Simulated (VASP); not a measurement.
A run of VASP 6.6.1 is set up as follows.

File INCAR:

```
SYSTEM = GaN
PREC = Accurate
ENCUT = 800
EDIFF = 1E-7
ISMEAR = 0
SIGMA = 0.02
LREAL = .False.
LASPH = .True.
NELM = 300
ALGO = All
ISIF = 3
LWAVE = .False.
LCHARG = .False.
GGA = PE
IBRION = 2
NSW = 100
EDIFFG = -0.01
GGA_COMPAT = .False.
NELMIN = 4
ISEARCH = 1
KPAR = 4
```

KPOINTS

```
Automatic mesh
0
Gamma
  6 6 8
  0 0 0
```

The input POSCAR:

```
GaN
1.0
    4.7187930651      0.0000000000      0.0000000000
   -2.3593965326      4.0865946696      0.0000000000
    0.0000000000      0.0000000000      3.3889834559
Ga N
1 1
Direct
    0.0000000000      0.0000000000      0.5000000000
    0.0000000000      0.0000000000      0.0000000000
```

Potentials or basis: VASP PAW PBE potentials, release 64 (Ga_d, N).

Launch:

```sh
$ cat potpaw_PBE.64/Ga_d/POTCAR potpaw_PBE.64/N/POTCAR > POTCAR
$ mpirun -np 4 vasp_std > vasp.out
```

Q: What does it give for the relaxed cell?

A: a = 5.059 Å, b = 5.059 Å, c = 3.384 Å, α = 90.00°, β = 90.00°, γ = 120.00°.

Q: Predict the band gap on the k mesh.

A: 1.10 eV (least direct gap 2.79 eV).

Q: What does it give for the relaxed volume?

A: 37.50 Å³/atom.

Q: Predict the space group after relaxing (to 0.1 Å).

A: P6/mmm (No. 191).

Final structure:
```cif
data_structure
_symmetry_space_group_name_H-M 'P 1'
_symmetry_Int_Tables_number 1
_cell_length_a 5.0592
_cell_length_b 5.0592
_cell_length_c 3.3835
_cell_angle_alpha 90.000
_cell_angle_beta 90.000
_cell_angle_gamma 120.000
_cell_volume 75.00
loop_
_atom_site_label
_atom_site_type_symbol
_atom_site_fract_x
_atom_site_fract_y
_atom_site_fract_z
_atom_site_occupancy
Ga1 Ga 0.00000 0.00000 0.50000 1
N1 N 0.00000 0.00000 0.00000 1
```

A k mesh can miss the band edges.

The PBE cell relaxation behind this (2 atoms in its input) took 5.3 min on 4 MPI ranks of Intel Xeon Platinum 8259CL (Skylake/Cascade Lake). The host was shared with other jobs, which can slow a run.
